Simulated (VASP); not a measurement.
**Li2O: single point with PBE**

Li2O:

```
Li O
1.0
     0.00000    2.30645    2.30645
     2.30645    0.00000    2.30645
     2.30645    2.30645    0.00000
Li O
2 1
Direct
  0.25000 0.25000 0.25000
  0.75000 0.75000 0.75000
  0.00000 0.00000 0.00000
```

This cell differs from its parent crystal: strained.

```
Program             : VASP 6.6.1
Task                : single point
Functional          : PBE
Potentials or basis : VASP PAW PBE potentials, release 64 (Li_sv, O)
Cutoff              : 750 eV
k mesh              : 8 × 8 × 8
Occupations         : gaussian, width 0.02 eV
Spin                : no spin polarisation
```

| Property | Result |
| --- | --- |
| Pressure | 0.4 GPa |
| Band gap on the k mesh | 4.99 eV, indirect (least direct gap 5.30 eV) |

Levels at points of the mesh, in eV from the valence-band top:
| k point | band 4 | band 5 | band 6 | band 7 | band 8 | band 9 |
| --- | --- | --- | --- | --- | --- | --- |
| (0.00, 0.00, 0.00) | 0.00 | 0.00 | 0.00 | 5.30 | 11.96 | 11.96 |
| (0.50, 0.00, 0.00) | -2.78 | -0.45 | -0.45 | 9.24 | 9.85 | 12.09 |
| (0.50, 0.50, 0.00) | -1.61 | -1.39 | -1.39 | 4.99 | 13.58 | 13.58 |

It took 16 s on 1 thread of Intel(R) Xeon(R) Platinum 8259CL CPU @ 2.50GHz (Skylake/Cascade Lake) (shared host), peak memory 0.16 GiB.

Caveat: the cell differs from its parent crystal (strained). A k mesh can miss the band edges.
